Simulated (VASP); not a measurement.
Crystal: PtS2.

```
Pt S
1.0
     3.55990    0.00000    0.00000
    -1.77995    3.08297    0.00000
     0.00000    0.00000    7.08242
Pt S
1 2
Cartesian
  0.0000 0.0000 0.0000
  0.0000 2.0553 1.3382
  1.7800 1.0277 5.7442
```

| Quantity | Value |
| --- | --- |
| Program | VASP 6.6.1 |
| Task | relaxation of the atoms |
| Functional | PBE |
| Potentials or basis | VASP PAW PBE potentials, release 64 (Pt, S) |
| Cutoff | 520 eV |
| k mesh | 12 × 12 × 6 |
| Occupations | gaussian, width 0.05 eV |
| Spin | no spin polarisation |

At the start: pressure -5.0 GPa; volume 25.91 Å³/atom.

Question: Where does the relaxation end?

Answer: Over 3 steps the energy falls by 42.7 meV/atom at a fixed cell; space group P-3m1 (No. 164, to 0.1 Å) before and after.

The path:
```
step  energy change (eV)  largest force (eV/Å)  pressure (GPa)
   1              0.0000                1.1913           -4.97
   2             -0.1015                0.5624           -2.22
   3             -0.1281                0.0040            0.25
```

Final structure:
```
Pt S
1.0
     3.55990    0.00000    0.00000
    -1.77995    3.08297    0.00000
     0.00000    0.00000    7.08242
Pt S
1 2
Direct
  0.00000 0.00000 0.00000
  0.33333 0.66667 0.17430
  0.66667 0.33333 0.82570
```

Caveat: this functional lacks dispersion, which binds layers or chains, so the pressure and a relaxed spacing across them are unreliable.

Time and hardware: the PBE relaxation behind this (3 atoms in its input) took 5.7 min (wall time) on one MPI rank of Intel Xeon (Emerald Rapids). Launch command: `mpirun -np 1 vasp_std > vasp.out`. The host was shared, so the time is rough.
